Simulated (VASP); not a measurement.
# RbBr (R3m) in VASP: single point with HSE06

Aim: the single point of RbBr with HSE06.

All numbers are computed with VASP 6.6.1; they aren't measurements. Logs are shortened: lines on timing, memory, paths and dates and some standing lists are left out, and cuts for length are marked.

## Step 1: The cell of the first run

Symmetry: R3m, No. 160, trigonal system. Conventional cell: a = 5.472 Å, b = 5.472 Å, c = 14.089 Å, α = 90.00°, β = 90.00°, γ = 120.00°. Rb (site symmetry 3m) has 4 Br at 3.40 to 3.43 Å within 4.5 Å. Br (site symmetry 3m) has 4 Rb at 3.40 to 3.43 Å within 4.5 Å.

## Step 2: Single point, HSE06 (strain along [111] +5.1%)

Input file POSCAR:

```
RbBr
1.0
    0.1318208523      4.0013174951      4.0013174951
    4.0013174951      0.1318208523      4.0013174951
    4.0013174951      4.0013174951      0.1318208523
Rb Br
1 1
Direct
    0.0031389714      0.0031389714      0.0031389714
    0.2468610286      0.2468610286      0.2468610286
```

Input file INCAR.step1:

```
ALGO     = Normal         # electronic algorithm
EDIFF    = 1E-5           # SCF threshold, eV
ENCUT    = 520            # plane-wave cutoff, eV
GGA      = PE             # functional
ISIF     = 2              # what is computed and relaxed
ISMEAR   = 0              # smearing method
LASPH    = T              # aspherical terms in the spheres
LCHARG   = F              # write CHGCAR
LREAL    = F              # projectors in reciprocal space
LWAVE    = T              # write WAVECAR
NBANDS   = 15             # bands
NELM     = 80             # most SCF steps
PREC     = Accurate       # precision mode
SIGMA    = 0.01           # smearing width, eV
```

Input file INCAR.step2:

```
ALGO     = Normal         # electronic algorithm
EDIFF    = 1E-6           # SCF threshold, eV
ENCUT    = 520            # plane-wave cutoff, eV
GGA      = PE             # functional
HFSCREEN = 0.2079         # screening, 1/A
ISIF     = 2              # what is computed and relaxed
ISMEAR   = 0              # smearing method
ISTART   = 1            
LASPH    = T              # aspherical terms in the spheres
LCHARG   = F              # write CHGCAR
LHFCALC  = T              # exact exchange
LREAL    = F              # projectors in reciprocal space
LWAVE    = F              # write WAVECAR
NBANDS   = 15             # bands
NELM     = 80             # most SCF steps
PREC     = Accurate       # precision mode
PRECFOCK = Normal       
SIGMA    = 0.01           # smearing width, eV
```

Input file KPOINTS:

```
k-points
0
Gamma
  4 4 4
```

Potentials or basis: VASP PAW PBE potentials, release 64 (Rb_sv, Br).

Started as:

```bash
$ cat potpaw_PBE.64/Rb_sv/POTCAR potpaw_PBE.64/Br/POTCAR > POTCAR
$ cp INCAR.step1 INCAR
$ mpirun -np 1 vasp_std > vasp.out
$ cp INCAR.step2 INCAR
$ mpirun -np 1 vasp_std > vasp.out
```

OUTCAR:

```text
EDIFF = 1E-6
   ENCUT = 520
   GGA = PE
   HFSCREEN = 0.2079
   ISIF = 2
   ISMEAR = 0
   ISTART = 1
   LASPH = T
   LHFCALC = T
   LREAL = F
   NELM = 80
   PREC = Accurate
   PRECFOCK = Normal

 ion  position               nearest neighbor table
   1  0.003  0.003  0.003-   2 3.40   2 3.40   2 3.40   2 3.43
   2  0.247  0.247  0.247-   1 3.40   1 3.40   1 3.40   1 3.43

  LATTYP: Found a trigonal (rhomboedric) cell.
 ALAT       =     5.6602526560
 COS(alpha) =     0.5326553084

  Lattice vectors:

 A1 = (   0.1318208523,   4.0013174951,   4.0013174951)
 A2 = (   4.0013174951,   0.1318208523,   4.0013174951)
 A3 = (   4.0013174951,   4.0013174951,   0.1318208523)

Analysis of symmetry for initial positions (statically):
=====================================================================
 Subroutine PRICEL returns:
 Original cell was already a primitive cell.

 Routine SETGRP: Setting up the symmetry group for a
 trigonal (rhombohedral) supercell.

 Subroutine GETGRP returns: Found  6 space group operations
 (whereof  6 operations were pure point group operations)
 out of a pool of 12 trial point group operations.

The static configuration has the point symmetry C_3v.

Analysis of symmetry for dynamics (positions and initial velocities):
=====================================================================
 Subroutine PRICEL returns:
 Original cell was already a primitive cell.

 Routine SETGRP: Setting up the symmetry group for a
 trigonal (rhombohedral) supercell.

 Subroutine GETGRP returns: Found  6 space group operations
 (whereof  6 operations were pure point group operations)
 out of a pool of 12 trial point group operations.

The dynamic configuration has the point symmetry C_3v.

 Subroutine INISYM returns: Found  6 space group operations
 (whereof  6 operations are pure point group operations),
 and found     1 'primitive' translations

----------------------------------------------------------------------------------------

                                     Primitive cell

  volume of cell :     121.7972

  direct lattice vectors                    reciprocal lattice vectors
[... 88 lines left out ...]
   EMIN   =  10.00;   EMAX   =-10.00  energy-range for DOS
   EFERMI =   0.00;   METHOD = LEGACY
   ISMEAR =     0;   SIGMA  =   0.01  broadening in eV -4-tet -1-fermi 0-gaus
   EFERMI_NEDOS =   21; number of points for ismear=-14 and -15
   IALGO  =     38    algorithm
   IMIX   =      1    mixing-type and parameters
     AMIX     =   0.40;   BMIX     =  1.00
     AMIX_MAG =   1.60;   BMIX_MAG =  1.00
  volume/ion in A,a.u.               =      60.90       410.96
  Fermi-wavevector in a.u.,A,eV,Ry     =   0.832215  1.572659  9.423153  0.692582
  Thomas-Fermi vector in A             =   1.945233
   LORBIT       =      0    0 simple, 1 ext, 2 COOP (PROOUT), +10 PAW based schemes
   GGA     = PE    functional components
   LHFCALC =     T    Hartree Fock is set to
   PRECFOCK=normal    Normal, Fast or Accurate (Low or Medium for compatibility)
   ENCUT4O =  -1.0   cutoff for four orbital integrals eV
   NKREDX  =     1    reduce k-point grid by
   NKREDY  =     1    reduce k-point grid by
   NKREDZ  =     1    reduce k-point grid by
   AEXX    =    0.2500 exact exchange contribution
   HFSCREEN=    0.2079 screening length (either q_TF or 0.3 A-1)
   HFSCREENC=   0.2079 screening length for correlation (either q_TF or 0.3 A-1)
   ENCUTFOCK=  -1.0 apply spherical cutoff to Coloumb kernel
   IVDW    =     0    specifies the selected vdW correction
   LEPSILON=     F    determine dielectric tensor
   LRPA    =     F    only Hartree local field effects (RPA)
 non-spin polarized calculation
 Gauss-broadening in eV      SIGMA  =   0.01
  energy-cutoff  :      520.00
  volume of cell :      121.80
 maximum number of plane-waves:      3296
  NGX = 32; NGY = 32; NGZ = 32

 number of electron      15.9999999 magnetization

 Free energy of the ion-electron system (eV)
  ---------------------------------------------------
  ext. energy  EPLUGINS =         0.00000000
  ---------------------------------------------------
  free energy    TOTEN  =        -6.86732333 eV

  energy without entropy =       -6.86732333  energy(sigma->0) =       -6.86732333

 E-fermi :  -3.9605     XC(G=0):  -4.7280

 val. band max:       -4.0211272437   @ k =   0.5000   0.5000   0.0000
 cond. band min:       1.0550868051   @ k =   0.0000   0.0000   0.0000
 fundamental gap:      5.0762140488
 Fermi energy:        -3.9605489428

 k-point     1 :       0.0000    0.0000    0.0000
  band No.  band energies     occupation
      1     -30.4414      2.00000
      2     -16.8812      2.00000
      3     -13.3785      2.00000
      4     -13.3785      2.00000
      5     -13.3722      2.00000
      6      -4.1337      2.00000
      7      -4.0825      2.00000
      8      -4.0825      2.00000
      9       1.0551      0.00000
     10       5.3377      0.00000
     11       5.3377      0.00000
     12       6.1931      0.00000
     13       6.1931      0.00000
     14       6.2396      0.00000
[... 203 lines left out ...]
      2     -16.9214      2.00000
      3     -13.3875      2.00000
      4     -13.3875      2.00000
      5     -13.3167      2.00000
      6      -4.3327      2.00000
      7      -4.0405      2.00000
      8      -4.0405      2.00000
      9       3.1992      0.00000
     10       3.3119      0.00000
     11       4.9403      0.00000
     12       4.9403      0.00000
     13       6.2764      0.00000
     14       6.2764      0.00000
     15       6.6254      0.00000

------------------------ aborting loop because EDIFF is reached ----------------------------------------

  FORCE on cell =-STRESS in cart. coord.  units (eV):
  Direction    XX          YY          ZZ          XY          YZ          ZX
  --------------------------------------------------------------------------------------
  -------------------------------------------------------------------------------------
  Total       -0.2469475     -0.2469475     -0.2469475     -0.0700184     -0.0700184     -0.0700184
  in kB       -3.2484611     -3.2484611     -3.2484611     -0.9210549     -0.9210549     -0.9210549
  external PRESSURE =      -3.2484611 kB  Pullay stress =       0.0000000 kB

 VOLUME and BASIS-vectors are now :
 -----------------------------------------------------------------------------
  energy-cutoff  :      520.00
  volume of cell :      121.80
      direct lattice vectors                 reciprocal lattice vectors
     0.131820852  4.001317495  4.001317495    -0.131309746  0.127121800  0.127121800
     4.001317495  0.131820852  4.001317495     0.127121800 -0.131309746  0.127121800
     4.001317495  4.001317495  0.131820852     0.127121800  0.127121800 -0.131309746

 POSITION                                       TOTAL-FORCE (eV/Angst)
 -----------------------------------------------------------------------------------
      0.02553      0.02553      0.02553        -0.000124     -0.000124     -0.000124
      2.00808      2.00808      2.00808         0.000124      0.000124      0.000124
 -----------------------------------------------------------------------------------
    total drift:                               -0.000056     -0.000056     -0.000055

  FREE ENERGIE OF THE ION-ELECTRON SYSTEM (eV)
  ---------------------------------------------------
  free  energy   TOTEN  =        -6.8673233286 eV

  energy  without entropy=       -6.8673233286  energy(sigma->0) =       -6.86732333
```

OSZICAR.step1:

```text
N       E                     dE             d eps       ncg     rms          rms(c)
DAV:   1     0.940384427913E+02    0.94038E+02   -0.59716E+03   390   0.858E+02
DAV:   2     0.266179518938E+01   -0.91377E+02   -0.83986E+02   543   0.156E+02
DAV:   3    -0.606256906416E+01   -0.87244E+01   -0.86828E+01   530   0.510E+01
DAV:   4    -0.633919986404E+01   -0.27663E+00   -0.27657E+00   599   0.859E+00
DAV:   5    -0.634089390669E+01   -0.16940E-02   -0.16940E-02   544   0.705E-01    0.269E+00
DAV:   6    -0.595423006775E+01    0.38666E+00   -0.47620E-01   509   0.270E+00    0.172E+00
DAV:   7    -0.589648451728E+01    0.57746E-01   -0.24001E-01   516   0.196E+00    0.929E-01
DAV:   8    -0.591864085673E+01   -0.22156E-01   -0.25346E-02   491   0.827E-01    0.158E-01
DAV:   9    -0.592198758754E+01   -0.33467E-02   -0.37703E-03   425   0.274E-01    0.122E-01
DAV:  10    -0.592378091900E+01   -0.17933E-02   -0.11106E-03   390   0.212E-01    0.255E-02
DAV:  11    -0.592381908361E+01   -0.38165E-04   -0.10664E-04   530   0.526E-02    0.104E-02
DAV:  12    -0.592383248194E+01   -0.13398E-04   -0.26506E-05   397   0.371E-02    0.226E-03
DAV:  13    -0.592383283361E+01   -0.35167E-06   -0.56068E-07   384   0.516E-03
   1 F= -.59238328E+01 E0= -.59238328E+01  d E =-.968790E-14
```

It took 11 min on 1 thread of AMD EPYC 9R45 (Zen 5), shared host; peak memory 0.35 GiB.

Results:

```yaml
Free_energy: -6.8673 eV
Pressure: -0.3 GPa
Band_gap_on_the_k_mesh: 5.08 eV (least direct gap 5.14 eV)
```

Stress tensor (GPa, compression positive):
```
-0.32 -0.09 -0.09
-0.09 -0.32 -0.09
-0.09 -0.09 -0.32
```

Caveat: the cell differs from its parent crystal (strain along [111] +5.1%); the structure was generated, so it needn't be the stable form of RbBr; the PAW data sets were made with another functional, which shifts forces and pressure a little.
